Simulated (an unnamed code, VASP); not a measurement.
## Lu in VASP and in the unnamed code

```
Lu
1.0
    -1.48579    1.48579    1.48579
     1.48579   -1.48579    1.48579
     1.48579    1.48579   -1.48579
Lu
1
Cartesian
  0.0000 0.0000 0.0000
```

Change from the starting cell: volume scaled by 0.5, LAPW.

Alike in both runs: task single point; functional LDA; k mesh 14 × 14 × 14; occupations fermi-dirac, width 0.1 eV; no spin polarisation.

|  | VASP | unnamed code |
| --- | --- | --- |
| version | VASP 6.6.1 | unnamed code |
| potentials or method | VASP PAW PBE potentials, release 64 (Lu), cutoff 520 eV | all-electron LAPW, scalar-relativistic |

```csv
,VASP,unnamed code,unnamed code less VASP
pressure (GPa),117.5,114.1,-3.34
```

VASP's potentials were made for PBE, not for LDA. LDA's correlation is that of Perdew and Zunger in VASP and of Perdew and Wang (1992) in the unnamed code. Both programs put the cell under a high pressure, so it lies far from rest at this level. The unnamed code ran all-electron here, and VASP with PAW potentials.

Neither program's run includes spin-orbit coupling. Noted on VASP's run: the cell as given lies far from equilibrium.

Run times:

|  | VASP | unnamed code |
| --- | --- | --- |
| wall time | not given | 18 s |
| run on | 1 core | 1 thread |
| processor | AMD EPYC 7R43 (Zen 3) | Arm Neoverse V2 |
| launch command | `mpirun -np 1 vasp_std > vasp.out` | `dft run input.yaml --threads 1 --pin off --max-ram 2048MiB --backend cpu --events-out ev --progress --plain --runs-dir out` |

Each run was timed once on a shared host, so it is rough. A run may also have computed things that aren't shown. The unnamed code was a development build. These times show the scale of the cost.
